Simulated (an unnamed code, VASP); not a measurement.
## One calculation of Ge2TeS, two programs

Contents of INCAR:

```
  PREC = Accurate
  ENCUT = 520
  EDIFF = 1E-7
  ISMEAR = 0
  SIGMA = 0.01
  LREAL = False
  LASPH = True
  NELM = 60
  ALGO = Normal
  ISIF = 2
  LWAVE = False
  LCHARG = False
  GGA = PE
  NBANDS = 28
```

The input KPOINTS:

```
Automatic mesh
0
Gamma
  6 6 6
```

POSCAR

```
Ge2TeS
1.0
    2.0486042159      1.1827621955      6.6523713573
   -2.0486042159      1.1827621955      6.6523713573
    0.0000000000     -2.3655243910      6.6523713573
S Te Ge
1 1 2
Direct
    1.0000000000      0.0000000000      0.0000000000
    0.5000000000      0.5000000000      0.5000000000
    0.2589064964      0.2589064964      0.2589064964
    0.7410935036      0.7410935036      0.7410935036
```

Input for the unnamed code:

```yaml
crystal:
  lattice:
    - [2.0486042159, 1.1827621955, 6.6523713573]
    - [-2.0486042159, 1.1827621955, 6.6523713573]
    - [0.0, -2.365524391, 6.6523713573]
  atoms:
    - { symbol: S, position: [1.0, 0.0, 0.0] }
    - { symbol: Te, position: [0.5, 0.5, 0.5] }
    - { symbol: Ge, position: [0.2589064964, 0.2589064964, 0.2589064964] }
    - { symbol: Ge, position: [0.7410935036, 0.7410935036, 0.7410935036] }
kpoints:
  mp_grid: { grid: [6, 6, 6] }
hamiltonian:
  xc: pbe
scf:
  occupations: { method: fixed }
  n_extra_bands: 5
output:
  forces: true
  stress: true
  eigenvalues: true
```

Alike in both runs: task single point; functional PBE; k mesh 6 × 6 × 6; no spin polarisation.

|  | VASP | unnamed code |
| --- | --- | --- |
| version | VASP 6.6.1 | unnamed code |
| potentials or method | VASP PAW PBE potentials, release 64 (S, Te, Ge_d) | plane waves, PAW |
| plane-wave cutoff (eV) | 520 | 420 |
| occupations | gaussian, width 0.01 eV | fixed |
| valence electrons in the cell | 40 | 50 |

The unnamed code gave:

| Property | Result |
| --- | --- |
| gap on the k mesh at the Fermi level (eV) | 0.34 |
| pressure (GPa) | -1.5 |
| rms of the force components (eV/Å) | 0.004 |

Q: What did VASP give for the same quantities?

A: gap on the k mesh at the Fermi level (eV): 0.35; pressure (GPa): -1.5; rms of the force components (eV/Å): 0.004.

Atom by atom the forces differ by 0.001 eV/Å (rms over components). VASP's potentials hold 40 valence electrons a cell and the unnamed code's 50, so a difference there can come from the potentials and not from the codes.

Spin-orbit coupling is off throughout.

Time and hardware:

- unnamed code: 2.6 s of wall time on 2 threads of an Arm Neoverse V1, started by `dft run input.yaml --threads 2 --pin off --max-ram 2764MiB --backend cpu --events-out ev --progress --plain --runs-dir out`.

Each time is that of a single run on a shared host, so it is rough. A run may also have computed things that aren't shown. The unnamed code was a development build.
